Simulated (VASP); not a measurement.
Si20H8Cl3, 31 atoms in the cell. The cell holds a slab with vacuum, 31 atoms: a = 7.679 Å, b = 7.679 Å, c = 19.220 Å, α = 90.00°, β = 90.00°, γ = 90.00°. 

* Program: VASP 6.6.1
* Task: single point
* Functional: PBE
* Potentials or basis: VASP PAW PBE potentials, release 64 (H, Si, Cl)
* Cutoff: 400 eV
* k mesh: 1 × 1 × 1
* Occupations: fermi-dirac, width 0.05 eV
* Spin: no spin polarisation
* Dipole correction: no
* Further INCAR settings: LREAL = Auto; ALGO = Normal; EDIFF = 1e-06; NBANDS = 76; NELMDL = -8

Potentials or basis: VASP PAW PBE potentials, release 64 (H, Si, Cl).

The run is started by

```bash
$ cat potpaw_PBE.64/H/POTCAR potpaw_PBE.64/Si/POTCAR potpaw_PBE.64/Cl/POTCAR > POTCAR
$ mpirun -np 1 vasp_gam > vasp.out
```

Hardware: 1 thread of Intel Xeon 8481C, with other jobs on the host.

Q: Estimate the wall time of this run.

A: Run time: 110 s on 1 thread of Intel Xeon 8481C (shared host), peak memory 0.63 GiB. Counts: scf iterations 31, k points 1.
